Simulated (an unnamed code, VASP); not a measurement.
Be5ZnSe6: VASP beside the unnamed code

```
CELL_PARAMETERS angstrom
3.72367 0.00000 0.00000
-1.86183 3.22479 0.00000
0.00000 0.00000 18.33088
ATOMIC_POSITIONS crystal
Be 0.00000 0.00000 0.00921
Be 0.66667 0.33333 0.65738
Be 0.00000 0.00000 0.49554
Be 0.33333 0.66667 0.33346
Be 0.66667 0.33333 0.17140
Zn 0.33333 0.66667 0.83580
Se 0.33333 0.66667 0.96971
Se 0.66667 0.33333 0.77897
Se 0.00000 0.00000 0.61778
Se 0.33333 0.66667 0.45566
Se 0.66667 0.33333 0.29359
Se 0.00000 0.00000 0.13150
```

Alike in both runs: functional PBE; k mesh 12 × 12 × 2; occupations gaussian, width 0.02 eV; no spin polarisation.

The unnamed code relaxed the structure, and its values are those at the end. VASP's run is a single point on that final structure, the one shown.

```csv
,VASP,unnamed code
version,VASP 6.6.1,unnamed code
potentials or method,"VASP PAW PBE potentials, release 64 (Be, Zn, Se)","scalar-relativistic, plane waves, PAW"
plane-wave cutoff (eV),600,420
valence electrons in the cell,58,118
```

The unnamed code gave:

* gap on the k mesh at the Fermi level (eV): 2.13
* least direct gap on the mesh (eV): 2.81
* pressure (GPa): 0.0
* rms of the force components (eV/Å): 0.002

Which values does VASP return?

gap on the k mesh at the Fermi level (eV): 2.11; least direct gap on the mesh (eV): 2.81; pressure (GPa): 0.2; rms of the force components (eV/Å): 0.004.

The functional is the same, so the differences come from potentials, cutoffs and numerics. VASP's potentials hold 58 valence electrons a cell and the unnamed code's 118, so a difference there can come from the potentials and not from the codes.

Cost of the runs:

|  | VASP | unnamed code |
| --- | --- | --- |
| wall time | not given | 184 s |
| run on | 1 core | 1 thread |
| processor | virtual AMD Turin | Arm Neoverse V2 |
| launch command | `mpirun -np 1 vasp_std > vasp.out` | `dft run input.yaml --threads 1 --pin off --max-ram 2560MiB --backend cpu --events-out ev --progress --plain --runs-dir out` |

Each run was timed once on a host shared with other jobs, which can slow it. The unnamed code's time covers its whole relaxation, of 3 steps. The unnamed code was a development build. These times show the scale of the cost.
